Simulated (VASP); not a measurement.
# CdF2 in VASP: single point with PBE

Aim: the single point of CdF2 with PBE.

All numbers are computed with VASP 6.6.1; they aren't measurements. Logs are shortened: lines on timing, memory, paths and dates and some standing lists are left out, and cuts for length are marked.

## Step 1: The cell of the first run

The cell holds a slab with vacuum, 3 atoms: a = 3.504 Å, b = 3.504 Å, c = 28.255 Å, α = 90.00°, β = 90.00°, γ = 120.00°.

## Step 2: Single point, PBE, non-collinear spin, zero start, spin-orbit coupling

Input file INCAR:

```
SYSTEM = CdF2
ALGO = Normal
DIPOL = 0.5 0.5 0.319
EDIFF = 1E-7
ENCUT = 520
GGA = PE
GGA_COMPAT = .False.
IDIPOL = 3
ISIF = 2
ISMEAR = 0
LASPH = .True.
LCHARG = .False.
LDIPOL = .True.
LORBIT = 11
LORBMOM = .True.
LREAL = .False.
LSORBIT = .True.
LWAVE = .False.
MAGMOM = 0 0 0 0 0 0 0 0 0
NBANDS = 39
NELM = 150
PREC = Accurate
SIGMA = 0.01
```

Input file KPOINTS:

```
k-points
0
Gamma
  12 12 1
  0 0 0
```

Input file POSCAR:

```
CdF2
1.0
    3.5041806300      0.0000000000      0.0000000000
   -1.7520903150      3.0347094450      0.0000000000
    0.0000000000      0.0000000000     28.2548392816
Cd F
1 2
Direct
    0.0000000000      0.0000000000      0.3185295061
    0.3333333333      0.6666666667      0.3531646057
    0.6666666667      0.3333333333      0.2838944065
```

Potentials or basis: VASP PAW PBE potentials, release 64 (Cd, F).

Run with:

```console
cat potpaw_PBE.64/Cd/POTCAR potpaw_PBE.64/F/POTCAR > POTCAR
mpirun -np 1 vasp_ncl > vasp.out
```

OUTCAR:

```text
SYSTEM = CdF2
   EDIFF = 1E-7
   ENCUT = 520
   GGA = PE
   ISIF = 2
   ISMEAR = 0
   LASPH = .True.
   LORBIT = 11
   LREAL = .False.
   LSORBIT = .True.
   NELM = 150
   PREC = Accurate

 ion  position               nearest neighbor table
   1  0.000  0.000  0.319-   2 2.25   3 2.25   2 2.25   3 2.25   3 2.25   2 2.25
   2  0.333  0.667  0.353-   1 2.25   1 2.25   1 2.25
   3  0.667  0.333  0.284-   1 2.25   1 2.25   1 2.25

  LATTYP: Found a hexagonal cell.
 ALAT       =     3.5041806300
 C/A-ratio  =     8.0631800312

  Lattice vectors:

 A1 = (   3.5041806300,   0.0000000000,   0.0000000000)
 A2 = (  -1.7520903150,   3.0347094450,   0.0000000000)
 A3 = (   0.0000000000,   0.0000000000,  28.2548392816)

Analysis of symmetry for initial positions (statically):
=====================================================================
 Subroutine PRICEL returns:
 Original cell was already a primitive cell.

 Routine SETGRP: Setting up the symmetry group for a
 hexagonal supercell.

 Subroutine GETGRP returns: Found 12 space group operations
 (whereof  6 operations were pure point group operations)
 out of a pool of 24 trial point group operations.

The static configuration has the point symmetry C_3v.
 The point group associated with its full space group is D_3d.

Analysis of symmetry for dynamics (positions and initial velocities):
=====================================================================
 Subroutine PRICEL returns:
 Original cell was already a primitive cell.

 Routine SETGRP: Setting up the symmetry group for a
 hexagonal supercell.

 Subroutine GETGRP returns: Found 12 space group operations
 (whereof  6 operations were pure point group operations)
 out of a pool of 24 trial point group operations.

The dynamic configuration has the point symmetry C_3v.
 The point group associated with its full space group is D_3d.

Analysis of structural, dynamic, and magnetic symmetry:
=====================================================================
 Subroutine PRICEL returns:
 Original cell was already a primitive cell.

 Routine SETGRP: Setting up the symmetry group for a
 hexagonal supercell.

 Subroutine GETGRP returns: Found 12 space group operations
 (whereof  6 operations were pure point group operations)
 out of a pool of 24 trial point group operations.

The overall configuration has the point symmetry C_3v.
 The point group associated with its full space group is D_3d.

 Subroutine INISYM returns: Found 12 space group operations
 (whereof  6 operations are pure point group operations),
 and found     1 'primitive' translations

----------------------------------------------------------------------------------------

[... 956 lines left out ...]
    total drift:                                0.000000     -0.000000     -0.000481

  FREE ENERGIE OF THE ION-ELECTRON SYSTEM (eV)
  ---------------------------------------------------
  free  energy   TOTEN  =       -10.6659078235 eV

  energy  without entropy=      -10.6659078235  energy(sigma->0) =      -10.66590782

 vacuum level on the upper side and lower side of the slab         0.806         0.806

 orbital moment (x)

 # of ion     p       d       tot
 ----------------------------------------
  1         0.000  -0.000  -0.000
  2        -0.000   0.000  -0.000
  3        -0.000   0.000  -0.000
 ----------------------------------------
           -0.000  -0.000  -0.000

 orbital moment (y)

 # of ion     p       d       tot
 ----------------------------------------
  1         0.000   0.000   0.000
  2        -0.000   0.000  -0.000
  3         0.000   0.000   0.000
 ----------------------------------------
           -0.000   0.000  -0.000

 orbital moment (z)

 # of ion     p       d       tot
 ----------------------------------------
  1         0.000   0.000   0.000
  2         0.000   0.000   0.000
  3         0.000   0.000   0.000
 ----------------------------------------
            0.000   0.000   0.000

 Spin-Orbit-Coupling matrix elements

 Ion:    1  E_soc:     -0.0468050
 l=   1
     0.0000000    -0.0012810    -0.0014986
    -0.0012810     0.0000000    -0.0012810
    -0.0014986    -0.0012810     0.0000000
 l=   2
     0.0000000    -0.0012769     0.0000000    -0.0012769    -0.0050884
    -0.0012769     0.0000000    -0.0039323    -0.0012814    -0.0012769
     0.0000000    -0.0039323     0.0000000    -0.0039323     0.0000000
    -0.0012769    -0.0012814    -0.0039323     0.0000000    -0.0012769
    -0.0050884    -0.0012769     0.0000000    -0.0012769     0.0000000
 l=   3
     0.0000000     0.0000000     0.0000000     0.0000000     0.0000000     0.0000000     0.0000000
     0.0000000     0.0000000     0.0000000     0.0000000     0.0000000     0.0000000     0.0000000
     0.0000000     0.0000000     0.0000000     0.0000000     0.0000000     0.0000000     0.0000000
     0.0000000     0.0000000     0.0000000     0.0000000     0.0000000     0.0000000     0.0000000
[... 29 lines left out ...]
 l=   2
     0.0000000     0.0000000     0.0000000     0.0000000     0.0000000
     0.0000000     0.0000000     0.0000000     0.0000000     0.0000000
     0.0000000     0.0000000     0.0000000     0.0000000     0.0000000
     0.0000000     0.0000000     0.0000000     0.0000000     0.0000000
     0.0000000     0.0000000     0.0000000     0.0000000     0.0000000
 l=   3
     0.0000000     0.0000000     0.0000000     0.0000000     0.0000000     0.0000000     0.0000000
     0.0000000     0.0000000     0.0000000     0.0000000     0.0000000     0.0000000     0.0000000
     0.0000000     0.0000000     0.0000000     0.0000000     0.0000000     0.0000000     0.0000000
     0.0000000     0.0000000     0.0000000     0.0000000     0.0000000     0.0000000     0.0000000
     0.0000000     0.0000000     0.0000000     0.0000000     0.0000000     0.0000000     0.0000000
     0.0000000     0.0000000     0.0000000     0.0000000     0.0000000     0.0000000     0.0000000
     0.0000000     0.0000000     0.0000000     0.0000000     0.0000000     0.0000000     0.0000000

 total charge

# of ion       s       p       d       tot
------------------------------------------
    1        0.260   0.215   9.691  10.166
    2        1.739   4.329   0.000   6.068
    3        1.739   4.329   0.000   6.068
--------------------------------------------------
tot          3.738   8.874   9.691  22.302

 magnetization (x)

# of ion       s       p       d       tot
------------------------------------------
    1        0.000  -0.000   0.000  -0.000
    2        0.000  -0.000   0.000  -0.000
    3        0.000  -0.000   0.000  -0.000
--------------------------------------------------
tot          0.000  -0.000   0.000  -0.000

 magnetization (y)

# of ion       s       p       d       tot
------------------------------------------
    1        0.000   0.000   0.000   0.000
    2       -0.000   0.000   0.000  -0.000
    3       -0.000   0.000   0.000  -0.000
--------------------------------------------------
tot         -0.000   0.000   0.000  -0.000

 magnetization (z)

# of ion       s       p       d       tot
------------------------------------------
    1       -0.000  -0.000  -0.000  -0.000
    2       -0.000  -0.000   0.000  -0.000
    3       -0.000  -0.000   0.000  -0.000
--------------------------------------------------
tot         -0.000  -0.000  -0.000  -0.000
```

OSZICAR:

```text
N       E                     dE             d eps       ncg     rms          rms(c)
DAV:   1     0.237887568558E+03    0.23789E+03   -0.98845E+03  1698   0.980E+02
DAV:   2     0.233889762264E+02   -0.21450E+03   -0.19987E+03  2043   0.260E+02
DAV:   3    -0.118669629167E+02   -0.35256E+02   -0.34999E+02  1727   0.109E+02
DAV:   4    -0.125065038751E+02   -0.63954E+00   -0.63891E+00  1647   0.175E+01
[... 13 lines left out ...]
DAV:  18    -0.106659016712E+02   -0.29730E-05   -0.20313E-07  1526   0.245E-03    0.836E-04
DAV:  19    -0.106659064411E+02   -0.47699E-05   -0.38217E-07  1383   0.247E-03    0.537E-04
DAV:  20    -0.106659070419E+02   -0.60079E-06   -0.13203E-08  1278   0.778E-04    0.183E-04
DAV:  21    -0.106659077258E+02   -0.68386E-06   -0.38166E-08  1280   0.874E-04    0.261E-04
DAV:  22    -0.106659078235E+02   -0.97745E-07   -0.36332E-09  1239   0.434E-04
   1 F= -.10665908E+02 E0= -.10665908E+02  d E =-.453363E-50  mag=     0.0000    -0.0000    -0.0000
```

stdout:

```text
POSCAR found type information on POSCAR CdF
 POSCAR found :  2 types and       3 ions
 scaLAPACK will be used
 LDA part: xc-table for (Slater+PW92), standard interpolation
 POSCAR, INCAR and KPOINTS ok, starting setup
 FFT: planning ... GRIDC
 FFT: planning ... GRID_SOFT
 FFT: planning ... GRID
 WAVECAR not read
 entering main loop
```

Wall time 25 min (1 thread of Intel Xeon 8259CL, shared host); peak memory 1.2 GiB.

What came out:

```
Free energy                                           : -10.6659 eV
Largest force                                         : 0.370 eV/Å
Net moment                                            : 0.00 μB per cell
Valence electrons inside the program's atomic spheres : Cd 10.17; F 6.07
```

Forces in eV/Å, atoms in the order of the input:
```
Cd   0.000  0.000  0.000
F    0.000  0.000  0.370
F    0.000  0.000 -0.370
```

Moments on the atoms (μB; x, y, z):
```
Cd  0.00 0.00 0.00
F   0.00 0.00 0.00
F   0.00 0.00 0.00
```
